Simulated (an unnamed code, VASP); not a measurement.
**One calculation of CoBr4, two programs**

```
CELL_PARAMETERS angstrom
-3.35357 3.35357 3.35357
3.35357 -3.35357 3.35357
3.35357 3.35357 -3.35357
ATOMIC_POSITIONS crystal
Co 0.00000 0.00000 0.00000
Br 0.00000 0.00000 0.50000
Br 0.00000 0.50000 0.00000
Br 0.50000 0.00000 0.00000
Br 0.50000 0.50000 0.50000
```

Change from the starting cell: species swapped into the CrGa4 type (Im-3m, No. 229).

Alike in both runs: task single point; functional PBE; k mesh 4 × 4 × 4; occupations gaussian, width 0.1 eV; collinear spin.

|  | VASP | unnamed code |
| --- | --- | --- |
| version | VASP 6.6.1 | unnamed code |
| potentials or method | VASP PAW PBE potentials, release 64 (Co, Br) | scalar-relativistic, plane waves, PAW |
| plane-wave cutoff (eV) | 520 | 420 |
| valence electrons in the cell | 37 | 45 |

The unnamed code gave:

```
gap on the k mesh at the Fermi level (eV)                     : none
pressure (GPa)                                                : -3.0
net moment per atom (μB)                                      : 0.50
size of the moment on the site where the two differ most (μB) : 2.48
```

Problem. What did VASP give for the same quantities?

Solution. gap on the k mesh at the Fermi level (eV): none; pressure (GPa): -3.0; net moment per atom (μB): 0.50; size of the moment on the site where the two differ most (μB): 2.43.

Site moments also hang on the region over which each program counts them. A gap of «none» marks a metal or a gap that the smearing closes. With one functional, cell and mesh, what is left measures potentials, basis and numerics. VASP's potentials hold 37 valence electrons a cell and the unnamed code's 45, so a difference there can come from the potentials and not from the codes.

How long it took:

- unnamed code: 3 s of wall time on 1 thread of an AMD EPYC 9R45 (Zen 5), started by `dft run input.yaml --threads 1 --pin off --max-ram 2560MiB --backend cpu --events-out ev --progress --plain --runs-dir out`.

Each run was timed once on a host shared with other jobs, which can slow it. A time includes anything else that the run computed. The unnamed code was a development build. These times show the scale of the cost.
